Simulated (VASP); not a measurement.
# NiO: relaxation of shape and atoms at fixed volume with PBE

NiO:

```
CELL_PARAMETERS angstrom
1.48987 0.86018 2.43293
-1.48987 0.86018 2.43293
0.00000 -1.72035 2.43293
ATOMIC_POSITIONS crystal
Ni 0.00000 0.00000 0.00000
O 0.50000 0.50000 0.50000
```

| Quantity | Value |
| --- | --- |
| Program | VASP 6.6.1 |
| Task | relaxation of shape and atoms at fixed volume |
| Functional | PBE |
| Potentials or basis | VASP PAW PBE potentials, release 64 (Ni, O) |
| Cutoff | 600 eV |
| k mesh | 14 × 14 × 14 |
| Occupations | gaussian, width 0.05 eV |
| Spin | no spin polarisation |
| Dipole correction | no |
| Further INCAR settings | ALGO = Normal; EDIFF = 1e-06; IBRION = 2; EDIFFG = -0.01; NSW = 60; ISIF = 4 |

The pressure after relaxing is -7.3 GPa and the band gap on the k mesh is zero (bands 8 and 9 overlap by 2.71 eV).

Final structure:
```
Ni O
1.0
     1.48987    0.86018    2.43293
    -1.48987    0.86018    2.43293
     0.00000   -1.72035    2.43293
Ni O
1 1
Direct
  0.00000 0.00000 0.00000
  0.50000 0.50000 0.50000
```

Levels at points of the mesh, in eV from the Fermi level:
```
           k point  band 5  band 6  band 7  band 8  band 9  band 10  band 11  band 12
(0.00, 0.00, 0.00)   -1.73   -1.73   -1.73   -1.43   -1.43     1.56    17.82    18.96
(0.50, 0.00, 0.00)   -0.95   -0.95   -0.60    1.28    1.28     5.67     9.87    14.10
(0.50, 0.50, 0.00)   -2.65   -1.06   -0.70   -0.70   -0.59     6.33    10.44    12.42
```

Wall time 8.6 s on 1 thread of Intel(R) Xeon(R) 6975P-C (Granite Rapids), with other jobs on the host, peak memory 0.15 GiB.

Caveat: the relaxation stopped at its first step, so nothing moved; the run has no spin polarisation; semilocal functionals often make such compounds metallic where correlation or magnetic order opens a gap, which also shifts bond lengths. With open d or f shells a metallic result of PBE can be an artefact of self-interaction; +U or a hybrid may open a gap.
